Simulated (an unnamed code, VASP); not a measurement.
**Two plane-wave programs on NiO**

```
Ni O
1.0
     0.00000    2.09972    2.09972
     2.09972    0.00000    2.09972
     2.09972    2.09972    0.00000
Ni O
1 1
Direct
  0.00000 0.00000 0.00000
  0.50000 0.50000 0.50000
```

Alike in both runs: task single point; functional r2SCAN0; k mesh 6 × 6 × 6; occupations fermi-dirac, width 0.05 eV; collinear spin.

```csv
,VASP,unnamed code
version,VASP 6.6.1,unnamed code
potentials or method,"VASP PAW PBE potentials, release 64 (Ni, O)",unnamed-code PAW
plane-wave cutoff (eV),520,500
valence electrons in the cell,16,24
```

The unnamed code gave:

| Quantity | Value |
| --- | --- |
| gap on the k mesh at the Fermi level (eV) | 4.77 |
| least direct gap on the mesh (eV) | 5.95 |
| pressure (GPa) | -4.2 |
| net moment per atom (μB) | 1.00 |
| size of the moment on the site where the two differ most (μB) | 1.76 |

Task: Estimate VASP's values.

Result: gap on the k mesh at the Fermi level (eV): 4.84; least direct gap on the mesh (eV): 5.87; pressure (GPa): -3.9; net moment per atom (μB): 1.00; size of the moment on the site where the two differ most (μB): 1.78.

VASP's potentials were made for PBE, not for r2SCAN0. Site moments also hang on the region over which each program counts them. VASP's potentials hold 16 valence electrons a cell and the unnamed code's 24, so a difference there can come from the potentials and not from the codes.

The k mesh is coarse, so the values compare programs but aren't converged. Noted on the unnamed code's run: the magnetic or orbital state may not be the lowest.

Cost of the runs:

|  | VASP | unnamed code |
| --- | --- | --- |
| wall time | not given | 29 s |
| run on | 1 core | 2 threads |
| processor | virtual AMD Turin | Arm Neoverse V1 |
| launch command | `mpirun -np 1 vasp_std > vasp.out` | `dft run input.yaml --threads 2 --pin off --max-ram 5632MiB --backend cpu --events-out ev --progress --plain --runs-dir out` |

Each run was timed once on a host shared with other jobs, which can slow it. A run may also have computed things that aren't shown. The unnamed code was a development build.
